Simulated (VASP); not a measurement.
# ZrGa2Se2 (I4/mmm) in VASP: single point with PBE

Aim: the single point of ZrGa2Se2 with PBE.

All numbers are computed with VASP 6.6.1; they aren't measurements. Logs are shortened: lines on timing, memory, paths and dates and some standing lists are left out, and cuts for length are marked.

## 1. The cell of the first run

The structure is tetragonal, space group I4/mmm (No. 139). The conventional cell has a = 5.238 Å, b = 5.238 Å, c = 7.810 Å, α = 90.00°, β = 90.00°, γ = 90.00°. Within 3.6 Å of Zr (site symmetry 4/mmm) lie 2 Ga at 2.71 Å and 8 Se at 3.27 Å. Within 3.2 Å of Ga (site symmetry 4mm) lie 1 Ga at 2.39 Å and 1 Zr at 2.71 Å and 4 Se at 2.73 Å. Se (site symmetry -4m2) has 8 Ga at 2.73 to 4.10 Å and 4 Zr at 3.27 Å and 6 Se at 3.70 to 3.91 Å within 4.1 Å.

The cell was generated, and may not be a known phase.

## 2. Single point, PBE, collinear spin

Contents of INCAR:

```
PREC     = Accurate       # precision mode
ENCUT    = 520            # plane-wave cutoff, eV
EDIFF    = 1E-6           # SCF threshold, eV
ISMEAR   = 0              # smearing method
SIGMA    = 0.1            # smearing width, eV
LREAL    = False          # projectors in reciprocal space
LASPH    = True           # aspherical terms in the spheres
NELM     = 150            # most SCF steps
ALGO     = Normal         # electronic algorithm
ISIF     = 2              # what is computed and relaxed
LWAVE    = False          # write WAVECAR
LCHARG   = True           # write CHGCAR
ISPIN    = 2              # spin polarisation
MAGMOM   = 0.46 0 0 0 0   # initial moments
LORBIT   = 11             # projections on sites
LMAXMIX  = 4              # l up to which the mixer works
GGA      = PE             # functional
LVHAR    = True         
NBANDS   = 37             # bands
KPAR     = 4
```

Contents of KPOINTS:

```
Automatic mesh
0
Gamma
  10 10 10
```

Contents of POSCAR:

```
ZrGa2Se2
1.0
   -2.6190997223      2.6190997223      3.9051243663
    2.6190997223     -2.6190997223      3.9051243663
    2.6190997223      2.6190997223     -3.9051243663
Zr Ga Se
1 2 2
Direct
    0.0000000000      0.0000000000      0.0000000000
    0.3469358733      0.3469358733      0.0000000000
    0.6530641267      0.6530641267      0.0000000000
    0.7500000000      0.2500000000      0.5000000000
    0.2500000000      0.7500000000      0.5000000000
```

Potentials or basis: VASP PAW PBE potentials, release 64 (Zr_sv, Ga_d, Se).

Command:

```console
$ cat potpaw_PBE.64/Zr_sv/POTCAR potpaw_PBE.64/Ga_d/POTCAR potpaw_PBE.64/Se/POTCAR > POTCAR
$ mpirun -np 4 vasp_std > vasp.out
```

OUTCAR:

```text
PREC = Accurate
   ENCUT = 520
   EDIFF = 1E-6
   ISMEAR = 0
   LREAL = False
   LASPH = True
   NELM = 150
   ISIF = 2
   ISPIN = 2
   LORBIT = 11
   GGA = PE

 ion  position               nearest neighbor table
   1  0.000  0.000  0.000-   2 2.71   3 2.71   4 3.27   5 3.27   4 3.27   5 3.27   4 3.27   5 3.27
                             4 3.27   5 3.27
   2  0.347  0.347  0.000-   3 2.39   1 2.71   4 2.73   5 2.73   5 2.73   4 2.73
   3  0.653  0.653  0.000-   2 2.39   1 2.71   5 2.73   4 2.73   4 2.73   5 2.73
   4  0.750  0.250  0.500-   2 2.73   3 2.73   2 2.73   3 2.73   1 3.27   1 3.27   1 3.27   1 3.27

   5  0.250  0.750  0.500-   2 2.73   3 2.73   2 2.73   3 2.73   1 3.27   1 3.27   1 3.27   1 3.27

  LATTYP: Found a body centered tetragonal cell.
 ALAT       =     5.2381994446
 C/A-ratio  =     1.4910178231

  Lattice vectors:

 A1 = (  -2.6190997223,   2.6190997223,   3.9051243663)
 A2 = (   2.6190997223,  -2.6190997223,   3.9051243663)
 A3 = (   2.6190997223,   2.6190997223,  -3.9051243663)

Analysis of symmetry for initial positions (statically):
=====================================================================
 Subroutine PRICEL returns:
 Original cell was already a primitive cell.

 Routine SETGRP: Setting up the symmetry group for a
 body centered tetragonal supercell.

 Subroutine GETGRP returns: Found 16 space group operations
 (whereof 16 operations were pure point group operations)
 out of a pool of 16 trial point group operations.

The static configuration has the point symmetry D_4h.

Analysis of symmetry for dynamics (positions and initial velocities):
=====================================================================
 Subroutine PRICEL returns:
 Original cell was already a primitive cell.

 Routine SETGRP: Setting up the symmetry group for a
 body centered tetragonal supercell.

 Subroutine GETGRP returns: Found 16 space group operations
 (whereof 16 operations were pure point group operations)
 out of a pool of 16 trial point group operations.

The dynamic configuration has the point symmetry D_4h.

Analysis of structural, dynamic, and magnetic symmetry:
=====================================================================
 Subroutine PRICEL returns:
 Original cell was already a primitive cell.

 Routine SETGRP: Setting up the symmetry group for a
 body centered tetragonal supercell.

 Subroutine GETGRP returns: Found 16 space group operations
 (whereof 16 operations were pure point group operations)
 out of a pool of 16 trial point group operations.

The overall configuration has the point symmetry D_4h.

 Subroutine INISYM returns: Found 16 space group operations
 (whereof 16 operations are pure point group operations),
 and found     1 'primitive' translations

----------------------------------------------------------------------------------------

                                     Primitive cell

  volume of cell :     107.1517

  direct lattice vectors                    reciprocal lattice vectors
    -2.619099722  2.619099722  3.905124366     0.000000000  0.190905293  0.128036895
     2.619099722 -2.619099722  3.905124366     0.190905293  0.000000000  0.128036895
     2.619099722  2.619099722 -3.905124366     0.190905293  0.190905293  0.000000000

  length of vectors
     5.382319484  5.382319484  5.382319484     0.229865781  0.229865781  0.269980855

  position of ions in fractional coordinates (direct lattice)
     0.000000000  0.000000000  0.000000000
     0.346935873  0.346935873  0.000000000
     0.653064127  0.653064127  0.000000000
     0.750000000  0.250000000  0.500000000
     0.250000000  0.750000000  0.500000000

  ion indices of the primitive-cell ions
   primitive index   ion index
                 1           1
                 2           2
                 3           3
                 4           4
                 5           5

----------------------------------------------------------------------------------------

 KPOINTS: Automatic mesh

Automatic generation of k-mesh.
 Grid dimensions read from file:
 generate k-points for:   10   10   10

 Generating k-lattice:

  Cartesian coordinates                     Fractional coordinates (reciprocal lattice)
     0.000000000  0.019090529  0.012803690     0.100000000  0.000000000 -0.000000000
     0.019090529  0.000000000  0.012803690     0.000000000  0.100000000 -0.000000000
     0.019090529  0.019090529  0.000000000     0.000000000  0.000000000  0.100000000

  Length of vectors
     0.022986578  0.022986578  0.026998085

  Shift w.r.t. Gamma in fractional coordinates (k-lattice)
     0.000000000  0.000000000  0.000000000

 Subroutine IBZKPT returns following result:
 ===========================================

 Found    102 irreducible k-points:

 Following reciprocal coordinates:
            Coordinates               Weight
  0.000000  0.000000  0.000000      1.000000
  0.100000 -0.000000  0.000000      8.000000
  0.200000 -0.000000  0.000000      8.000000
  0.300000  0.000000  0.000000      8.000000
  0.400000  0.000000 -0.000000      8.000000
  0.500000 -0.000000  0.000000      4.000000
[... 16 lines left out ...]
  0.300000  0.300000  0.000000      8.000000
  0.400000  0.300000 -0.000000     16.000000
 [... further k-points ...]
   k-points           NKPTS =    102   k-points in BZ     NKDIM =    102   number of bands    NBANDS=     37
   number of dos      NEDOS =    301   number of ions     NIONS =      5
   total plane-waves  NPLWV =  64000
   dimension x,y,z NGX =    40 NGY =   40 NGZ =   40
   dimension x,y,z NGXF=    80 NGYF=   80 NGZF=   80
   ions per type =               1   2   2
   NGX,Y,Z   is equivalent  to a cutoff of  12.35, 12.35, 12.35 a.u.
   NGXF,Y,Z  is equivalent  to a cutoff of  24.71, 24.71, 24.71 a.u.
 SYSTEM =  unknown system
   PREC   = accura    normal or accurate (medium, high low for compatibility)
   ISTART =      0    job   : 0-new  1-cont  2-samecut
   ICHARG =      2    charge: 1-file 2-atom 10-const
   ISPIN  =      2    spin polarized calculation?
   LNONCOLLINEAR =      F non collinear calculations
   LSORBIT =      F    spin-orbit coupling
   LASPH  =      T    aspherical Exc in radial PAW
   ENCUT  =  520.0 eV  38.22 Ry    6.18 a.u.  10.01 10.01 10.01*2*pi/ulx,y,z
   NELM   =    150;   NELMIN=  2; NELMDL= -5     # of ELM steps
   EDIFF  = 0.1E-05   stopping-criterion for ELM
   LREAL  =      F    real-space projection
   EDIFFG = 0.1E-04   stopping-criterion for IOM
   NSW    =      0    number of steps for IOM
   IBRION =     -1    ionic relax: 0-MD 1-quasi-New 2-CG
   NFREE  =      0    steps in history (QN), initial steepest desc. (CG)
   ISIF   =      2    stress and relaxation
   ISYM   =      2    0-nonsym 1-usesym 2-fastsym
   POTIM  = 0.5000    time-step for ionic-motion
   TEBEG  =    0.0;   TEEND  =   0.0 temperature during run
   PSTRESS=    0.0 pullay stress
   NELECT =      50.0000    total number of electrons
   NUPDOWN=      -1.0000    fix difference up-down
   EMIN   =  10.00;   EMAX   =-10.00  energy-range for DOS
   EFERMI =   0.00;   METHOD = LEGACY
   ISMEAR =     0;   SIGMA  =   0.10  broadening in eV -4-tet -1-fermi 0-gaus
   EFERMI_NEDOS =   21; number of points for ismear=-14 and -15
   IALGO  =     38    algorithm
   IMIX   =      4    mixing-type and parameters
     AMIX     =   0.40;   BMIX     =  1.00
     AMIX_MAG =   1.60;   BMIX_MAG =  1.00
  volume/ion in A,a.u.               =      21.43       144.62
  Fermi-wavevector in a.u.,A,eV,Ry     =   1.269790  2.399555 21.937575  1.612366
  Thomas-Fermi vector in A             =   2.402812
   LORBIT       =     11    0 simple, 1 ext, 2 COOP (PROOUT), +10 PAW based schemes
   GGA     = PE    functional components
   LHFCALC =     F    Hartree Fock is set to
   AEXX    =    0.0000 exact exchange contribution
   IVDW    =     0    specifies the selected vdW correction
   LEPSILON=     F    determine dielectric tensor
   LRPA    =     F    only Hartree local field effects (RPA)
 spin polarized calculation
 Gauss-broadening in eV      SIGMA  =   0.10
  energy-cutoff  :      520.00
  volume of cell :      107.15
 maximum number of plane-waves:      2946
   NGX = 19   NGY = 19   NGZ = 19

 number of electron      50.0000005 magnetization       0.7398276

 Free energy of the ion-electron system (eV)
  ---------------------------------------------------
  ext. energy  EPLUGINS =         0.00000000
  ---------------------------------------------------
  free energy    TOTEN  =       -22.40251167 eV

  energy without entropy =      -22.39054715  energy(sigma->0) =      -22.39652941

 E-fermi :   6.4146     XC(G=0): -10.4444

 val. band max:        6.3922284912   @ k =   0.2000   0.1000   0.1000
 cond. band min:       6.4186123260   @ k =  -0.2000   0.1000  -0.0000
 fundamental gap:      0.0263838348
 Fermi energy:         6.4145753958

 spin component 1

 k-point     1 :       0.0000    0.0000    0.0000
  band No.  band energies     occupation
      1     -43.7683      1.00000
      2     -21.8800      1.00000
      3     -21.8800      1.00000
      4     -21.6679      1.00000
      5      -9.0245      1.00000
      6      -8.9339      1.00000
[... 29 lines left out ...]
     36      14.3438      0.00000
     37      14.3438      0.00000

 k-point     2 :       0.1000   -0.0000    0.0000
  band No.  band energies     occupation
      1     -43.7683      1.00000
      2     -21.8804      1.00000
      3     -21.8801      1.00000
      4     -21.6682      1.00000
      5      -9.0193      1.00000
      6      -8.9305      1.00000
[... 29 lines left out ...]
     36      13.7872      0.00000
     37      14.2946      0.00000
[... 838 lines left out ...]
     36      12.8048      0.00000
     37      13.5768      0.00000

 k-point    24 :       0.4000    0.3000   -0.0000
  band No.  band energies     occupation
      1     -43.7682      1.00000
      2     -21.8839      1.00000
      3     -21.8822      1.00000
      4     -21.6706      1.00000
      5      -8.9703      1.00000
      6      -8.8706      1.00000
[... 29 lines left out ...]
     36      12.1481      0.00000
     37      13.6335      0.00000

 [... further k-points ...]

 spin component 2

 k-point     1 :       0.0000    0.0000    0.0000
  band No.  band energies     occupation
      1     -43.4760      1.00000
      2     -21.4759      1.00000
      3     -21.4538      1.00000
      4     -21.4538      1.00000
      5      -9.0273      1.00000
      6      -8.9350      1.00000
[... 29 lines left out ...]
     36      14.5122      0.00000
     37      14.5122      0.00000

 k-point     2 :       0.1000   -0.0000    0.0000
  band No.  band energies     occupation
      1     -43.4760      1.00000
      2     -21.4762      1.00000
      3     -21.4542      1.00000
      4     -21.4539      1.00000
      5      -9.0223      1.00000
      6      -8.9316      1.00000
[... 29 lines left out ...]
     36      13.9253      0.00000
     37      14.4447      0.00000
[... 838 lines left out ...]
     36      12.9359      0.00000
     37      13.8970      0.00000

 k-point    24 :       0.4000    0.3000   -0.0000
  band No.  band energies     occupation
      1     -43.4759      1.00000
      2     -21.4788      1.00000
      3     -21.4578      1.00000
      4     -21.4560      1.00000
      5      -8.9737      1.00000
      6      -8.8708      1.00000
[... 29 lines left out ...]
     36      12.2679      0.00000
     37      13.8541      0.00000

 [... further k-points ...]

------------------------ aborting loop because EDIFF is reached ----------------------------------------

  FORCE on cell =-STRESS in cart. coord.  units (eV):
  Direction    XX          YY          ZZ          XY          YZ          ZX
  --------------------------------------------------------------------------------------
  -------------------------------------------------------------------------------------
  Total        0.0516547      0.0516547      0.0969297      0.0000000     -0.0000000      0.0000000
  in kB        0.7723632      0.7723632      1.4493347      0.0000000     -0.0000000      0.0000000
  external PRESSURE =       0.9980204 kB  Pullay stress =       0.0000000 kB

 VOLUME and BASIS-vectors are now :
 -----------------------------------------------------------------------------
  energy-cutoff  :      520.00
  volume of cell :      107.15
      direct lattice vectors                 reciprocal lattice vectors
    -2.619099722  2.619099722  3.905124366     0.000000000  0.190905293  0.128036895
     2.619099722 -2.619099722  3.905124366     0.190905293  0.000000000  0.128036895
     2.619099722  2.619099722 -3.905124366     0.190905293  0.190905293  0.000000000

 POSITION                                       TOTAL-FORCE (eV/Angst)
 -----------------------------------------------------------------------------------
      0.00000      0.00000      0.00000        -0.000000     -0.000000      0.000000
      0.00000      0.00000      2.70966         0.000000      0.000000     -0.000610
      0.00000      0.00000      5.10059         0.000000      0.000000      0.000610
     -0.00000      2.61910      1.95256        -0.000000     -0.000000      0.000000
      2.61910     -0.00000      1.95256        -0.000000     -0.000000     -0.000000
 -----------------------------------------------------------------------------------
    total drift:                                0.000000      0.000000     -0.000000

  FREE ENERGIE OF THE ION-ELECTRON SYSTEM (eV)
  ---------------------------------------------------
  free  energy   TOTEN  =       -22.4025116713 eV

  energy  without entropy=      -22.3905471549  energy(sigma->0) =      -22.39652941

 total charge

# of ion       s       p       d       tot
------------------------------------------
    1        2.114   5.928   1.622   9.665
    2        1.021   0.660   9.981  11.661
    3        1.021   0.660   9.981  11.661
    4        1.479   2.267   0.044   3.790
    5        1.479   2.267   0.044   3.790
--------------------------------------------------
tot          7.115  11.781  21.671  40.566

 magnetization (x)

# of ion       s       p       d       tot
------------------------------------------
    1        0.009   0.003   0.451   0.463
    2        0.001  -0.008   0.004  -0.004
    3        0.001  -0.008   0.004  -0.004
    4        0.001  -0.014   0.003  -0.010
    5        0.001  -0.014   0.003  -0.010
--------------------------------------------------
tot          0.013  -0.041   0.463   0.435
```

It took 8.4 min on 4 MPI ranks of Oxide Virtual Turin-like, shared host; peak memory 0.71 GiB.

What came out:

* Free energy: -22.4025 eV
* Pressure: 0.1 GPa
* Net moment: 0.74 μB per cell
* Site moments: Zr +0.46; Ga -0.00; Se -0.01 μB
* Valence electrons inside the program's atomic spheres: Zr 9.66; Ga 11.66; Se 3.79

Levels at points of the mesh, in eV from the Fermi level:
Spin up:
```tsv
k point	band 21	band 22	band 23	band 24	band 25	band 26	band 27	band 28	band 29	band 30
(0.00, 0.00, 0.00)	-4.22	-3.29	-3.29	-2.34	-2.28	-0.57	0.79	0.79	1.33	1.85
(0.50, 0.00, 0.00)	-4.34	-3.94	-1.70	-1.51	-0.46	0.38	1.29	1.32	1.51	2.25
(0.50, 0.50, 0.00)	-2.80	-2.43	-1.76	-0.83	0.15	0.33	0.52	0.65	1.30	1.83
(0.50, 0.50, 0.50)	-3.17	-3.17	-2.59	-1.64	-0.96	-0.05	0.59	0.86	0.86	2.81
```
Spin down:
```tsv
k point	band 21	band 22	band 23	band 24	band 25	band 26	band 27	band 28	band 29	band 30
(0.00, 0.00, 0.00)	-4.18	-3.29	-3.29	-2.26	-2.23	0.28	1.04	1.04	1.79	2.13
(0.50, 0.00, 0.00)	-4.23	-3.91	-1.71	-1.36	0.19	0.64	1.34	1.47	2.04	2.56
(0.50, 0.50, 0.00)	-2.75	-2.39	-1.76	-0.49	0.41	0.69	0.83	1.16	1.49	1.85
(0.50, 0.50, 0.50)	-3.13	-3.13	-2.60	-1.66	-0.89	0.81	0.95	1.14	1.14	3.20
```

Caveat: a moment this small can come from the mesh or the smearing.
